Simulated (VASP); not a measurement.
Wanted: the native input for a VASP 6.6.1 run.

```
Task                   : single point
Functional             : PBEsol
Potentials or basis    : VASP PAW PBE potentials, release 64 (Ni)
Cutoff                 : 520 eV
k mesh                 : 17 × 17 × 5
Occupations            : fermi-dirac, width 0.05 eV
Spin                   : collinear spin, ferromagnetic start
Starting moments       : [-0.657, -0.657, -0.669, -0.669] μB
Dipole correction      : no
Further INCAR settings : ALGO = Normal; EDIFF = 1e-06; NBANDS = 32
```

The structure of Ni lies in POSCAR:

```
Ni
1.0
    2.3447201990      0.0000000000      0.0000000000
   -1.1723600995      2.0305872571      0.0000000000
    0.0000000000      0.0000000000      7.6831771782
Ni
4
Direct
    0.0000000000      0.0000000000      0.0000000000
    0.0000000000      0.0000000000      0.5000000000
    0.3333333333      0.6666666667      0.2500000000
    0.6666666667      0.3333333333      0.7500000000
```

This isn't the form of Ni at room conditions, which is fcc.

The input as run:

INCAR

```
SYSTEM = Ni
  PREC = Accurate
  ENCUT = 520
  EDIFF = 1E-6
  ISMEAR = -1
  SIGMA = 0.05
  LREAL = .FALSE.
  LASPH = .TRUE.
  NELM = 150
  ALGO = Normal
  ISIF = 2
  LWAVE = .FALSE.
  LCHARG = .FALSE.
  ISPIN = 2
  MAGMOM = -0.657 -0.657 -0.669 -0.669
  LORBIT = 11
  LMAXMIX = 4
  GGA = PS
  NBANDS = 32
```

KPOINTS

```
regular mesh
0
G
  17 17 5
  0 0 0
```

Potentials or basis: VASP PAW PBE potentials, release 64 (Ni).

The run is started by

```sh
$ cat potpaw_PBE.64/Ni/POTCAR > POTCAR
$ mpirun -np 1 vasp_std > vasp.out
```

Results of the run:

The pressure is 39.5 GPa, the net moment is -2.28 μB per cell and the site moments are Ni -0.56, -0.57 (each value once) μB. The valence electrons inside the program's atomic spheres are Ni 9.69.

Caveat: the cell stands under pressure; the PAW data sets were made with another functional, which shifts forces and pressure a little.

It took 120 s on 1 thread of Intel(R) Xeon(R) 6975P-C (Granite Rapids), on a shared host, peak memory 0.27 GiB.
